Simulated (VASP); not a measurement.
A run of VASP 6.6.1 is set up as follows.

File INCAR:

```
PREC = Accurate ; ENCUT = 520
EDIFF = 1E-6 ; ISMEAR = -1
SIGMA = 0.05 ; LREAL = F
LASPH = T ; NELM = 150
ALGO = Normal ; ISIF = 2
LWAVE = F ; LCHARG = F
ISPIN = 2 ; MAGMOM = 1
LORBIT = 11 ; LMAXMIX = 4
GGA = RP ; NBANDS = 14
```

File KPOINTS:

```
Automatic mesh
0
Gamma
  23 23 23
```

File POSCAR:

```
Ir
1.0
    0.0000000000      2.0184586996      2.0184586996
    2.0184586996      0.0000000000      2.0184586996
    2.0184586996      2.0184586996      0.0000000000
Ir
1
Direct
    0.0000000000      0.0000000000      0.0000000000
```

Potentials or basis: VASP PAW PBE potentials, release 64 (Ir).

The run is started by

```bash
$ cat potpaw_PBE.64/Ir/POTCAR > POTCAR
$ mpirun -np 1 vasp_std > vasp.out
```

Predict the pressure.

-28.0 GPa.

What does it give for the net moment?

0.00 μB per cell.

Caveat: the cell stands under tension; the PAW data sets were made with another functional, which shifts forces and pressure a little.

The RPBE single point behind this took 4.4 min of wall time on one MPI rank of virtual AMD Turin. The host was shared with other jobs, which can slow a run.
